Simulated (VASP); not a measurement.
## HfO2: relaxation of cell and atoms with PBE+U

The system is HfO2.

```
CELL_PARAMETERS angstrom
3.55802 0.00000 0.00000
0.00000 3.55802 0.00000
0.00000 0.00000 5.17186
ATOMIC_POSITIONS crystal
Hf 0.00000 0.00000 0.00000
Hf 0.50000 0.50000 0.50000
O 0.00000 0.50000 0.19721
O 0.50000 0.00000 0.30279
O 0.50000 0.00000 0.80279
O 0.00000 0.50000 0.69721
```

```
Program                : VASP 6.6.1
Task                   : relaxation of cell and atoms
Functional             : PBE
Potentials or basis    : VASP PAW PBE potentials, release 64 (Hf_pv, O)
Cutoff                 : 600 eV
k mesh                 : 8 × 8 × 5
Occupations            : fermi-dirac, width 0.05 eV
Spin                   : no spin polarisation
Hubbard terms          : Hf d U = 2.0 eV
Dipole correction      : no
Further INCAR settings : ALGO = Normal; EDIFF = 1e-06; IBRION = 2; EDIFFG = -0.01; NSW = 60; ISIF = 3
```

```
Relaxed volume                        : 11.34 Å³/atom
Relaxed cell                          : a = 3.614 Å, b = 3.614 Å, c = 5.209 Å, α = 90.00°, β = 90.00°, γ = 90.00°
Space group after relaxing (to 0.1 Å) : P4_2/nmc (No. 137)
Energy gained by relaxing             : 21.6 meV/atom
Ionic steps                           : 13
Pressure after relaxing               : 0.0 GPa
Band gap on the k mesh                : 4.70 eV (least direct gap 4.79 eV)
```

Step by step:
| step | energy change (eV) | largest force (eV/Å) | pressure (GPa) | volume (Å³) |
| --- | --- | --- | --- | --- |
| 1 | 0.0000 | 0.4034 | 12.40 | 65.47 |
| 2 | 0.1551 | 0.2755 | -15.45 | 73.81 |
| 3 | -0.1226 | 0.0926 | -0.53 | 68.65 |
| 4 | -0.1226 | 0.1008 | -0.06 | 68.55 |
| 5 | -0.1242 | 0.0872 | -0.02 | 68.48 |
| 6 | -0.1276 | 0.0467 | 0.09 | 68.27 |
| 7 | -0.1286 | 0.0226 | 0.42 | 67.85 |
| 8 | -0.1291 | 0.0002 | 0.29 | 68.00 |
| 9 | -0.1276 | 0.0183 | -1.12 | 68.30 |
| 10 | -0.1295 | 0.0059 | -0.13 | 68.09 |
| 11 | -0.1295 | 0.0058 | -0.16 | 68.10 |
| 12 | -0.1293 | 0.0117 | 0.35 | 67.94 |
| 13 | -0.1295 | 0.0001 | 0.02 | 68.05 |

Final structure:
```
CELL_PARAMETERS angstrom
3.61422 0.00000 0.00000
0.00000 3.61422 0.00000
0.00000 0.00000 5.20916
ATOMIC_POSITIONS crystal
Hf 0.00000 0.00000 0.00000
Hf 0.50000 0.50000 0.50000
O 0.00000 0.50000 0.20534
O 0.50000 0.00000 0.29466
O 0.50000 0.00000 0.79466
O 0.00000 0.50000 0.70534
```

Levels at points of the mesh, in eV from the valence-band top:
```tsv
k point	band 19	band 20	band 21	band 22	band 23	band 24	band 25	band 26
(0.00, 0.00, 0.00)	-0.35	-0.13	-0.09	-0.09	4.70	4.95	5.75	6.08
(0.50, 0.00, 0.00)	-1.44	-1.44	-0.15	-0.15	5.24	5.24	6.21	6.21
(0.50, 0.50, 0.00)	-0.76	-0.76	-0.31	-0.31	5.48	5.48	6.36	6.36
```

Eigenvalues of the final occupation matrices:
```
    site  spin  trace               eigenvalues
site 1 d     1   0.67  0.07 0.07 0.17 0.17 0.19
site 1 d     2   0.67  0.07 0.07 0.17 0.17 0.19
site 2 d     1   0.67  0.07 0.07 0.17 0.17 0.19
site 2 d     2   0.67  0.07 0.07 0.17 0.17 0.19
```

It took 14 min on 1 thread of AMD EPYC 7R43 64-Core Processor (Zen 3), on a shared host, peak memory 0.2 GiB.

Caveat: spin-orbit coupling is left out, which moves the levels of the heavy elements. A k mesh can miss the band edges.
